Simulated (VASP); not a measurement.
Here is a VASP 6.6.1 calculation.

INCAR

```
  PREC = Accurate
  ENCUT = 600
  EDIFF = 1E-7
  ISMEAR = -1
  SIGMA = 0.05
  LREAL = False
  LASPH = True
  NELM = 150
  ALGO = Fast
  ISIF = 3
  LWAVE = False
  LCHARG = False
  LMAXMIX = 4
  LDAU = True
  LDAUTYPE = 2
  LDAUL = 2 -1
  LDAUU = 5.3 0
  LDAUJ = 0 0
  LDAUPRINT = 1
  GGA = PS
  IBRION = 2
  NSW = 60
  EDIFFG = -0.01
```

KPOINTS

```
regular mesh
0
Gamma
  9 9 5
```

Contents of POSCAR:

```
CuO
1.0
    2.8795009639      0.0000000000      0.0000000000
    0.0390727580      2.8792794796      0.0000000000
    0.0174953863      0.0172449008      5.1763391994
Cu O
2 2
Direct
    0.0000000000      0.5000000000      0.0000000000
    0.5000000000      0.0000000000      0.5000000000
    0.9984239700      0.0016717800      0.7498871000
    0.0015760300      0.9983282200      0.2501129000
```

Potentials or basis: VASP PAW PBE potentials, release 64 (Cu, O).

Command:

```sh
$ cat potpaw_PBE.64/Cu/POTCAR potpaw_PBE.64/O/POTCAR > POTCAR
$ mpirun -np 1 vasp_std > vasp.out
```

(1) What does it give for the relaxed volume?

(2) Estimate the band gap on the k mesh.

Answers

(1) 10.43 Å³/atom.

(2) zero (bands 17 and 18 overlap by 1.06 eV).

Caveat: the PAW data sets were made with another functional, which shifts forces and pressure a little; U without spin polarisation on a metal has little footing.

The PBEsol+U cell relaxation behind this (4 atoms in its input) took 24 min of wall time on one MPI rank of virtual AMD Turin. The host was shared with other jobs, which can slow a run.
